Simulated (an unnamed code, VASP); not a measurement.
Tl: VASP beside the unnamed code

INCAR

```
SYSTEM = Tl
PREC     = Accurate       ! precision mode
ENCUT    = 520            ! plane-wave cutoff, eV
EDIFF    = 1E-6           ! SCF threshold, eV
ISMEAR   = -1             ! smearing method
SIGMA    = 0.1            ! smearing width, eV
LREAL    = .False.        ! projectors in reciprocal space
LASPH    = .True.         ! aspherical terms in the spheres
NELM     = 60             ! most SCF steps
ALGO     = Normal         ! electronic algorithm
ISIF     = 2              ! what is computed and relaxed
LWAVE    = .False.        ! write WAVECAR
LCHARG   = .False.        ! write CHGCAR
GGA      = CA             ! functional
NBANDS   = 34             ! bands
```

KPOINTS

```
Automatic mesh
0
Gamma
  12 12 4
  0 0 0
```

Contents of POSCAR:

```
Tl
1.0
    3.2856982801      0.0000000000      0.0000000000
   -1.6428491401      2.8454981797      0.0000000000
    0.0000000000      0.0000000000     10.6764200088
Tl
4
Direct
    1.0000000000      1.0000000000      0.0000000000
    1.0000000000      1.0000000000      0.5000000000
    0.3333333333      0.6666666667      0.2500000000
    0.6666666667      0.3333333333      0.7500000000
```

Input for the unnamed code:

```yaml
crystal:
  lattice:
    - [3.2856982801, 0.0, 0.0]
    - [-1.6428491401, 2.8454981797, 0.0]
    - [0.0, 0.0, 10.6764200088]
  atoms:
    - { symbol: Tl, position: [1.0, 1.0, 0.0] }
    - { symbol: Tl, position: [1.0, 1.0, 0.5] }
    - { symbol: Tl, position: [0.3333333333, 0.6666666667, 0.25] }
    - { symbol: Tl, position: [0.6666666667, 0.3333333333, 0.75] }
hamiltonian:
  xc: lda
  pseudopotentials:
    kind: paw
    paw:
      Tl: "pseudopotentials/Tl.paw"
basis:
  ecutwfc: 420
  fft_grid_basis: typed
kpoints:
  mp_grid: { grid: [12, 12, 4], shift: [0, 0, 0] }
magnetization:
  spin_polarized: false
scf:
  occupations: { method: fermi_dirac, width: 0.1 }
  lower_state_search: "off"
output:
  stress: true
```

Alike in both runs: task single point; functional LDA; k mesh 12 × 12 × 4; occupations fermi-dirac, width 0.1 eV; no spin polarisation.

|  | VASP | unnamed code |
| --- | --- | --- |
| version | VASP 6.6.1 | unnamed code |
| potentials or method | VASP PAW LDA potentials, release 64 (Tl_d), cutoff 520 eV | plane waves (420 eV) with PAW, scalar-relativistic |
| valence electrons in the cell | 52 | 52 |

|  | VASP | unnamed code | unnamed code less VASP |
| --- | --- | --- | --- |
| pressure (GPa) | 4.7 | 4.5 | -0.13 |
| traceless stress, the component that is largest in VASP (GPa) | 0.09 | 0.08 | -0.001 |

LDA's correlation is that of Perdew and Zunger in VASP and of Perdew and Wang (1992) in the unnamed code.

Spin-orbit coupling is off throughout.
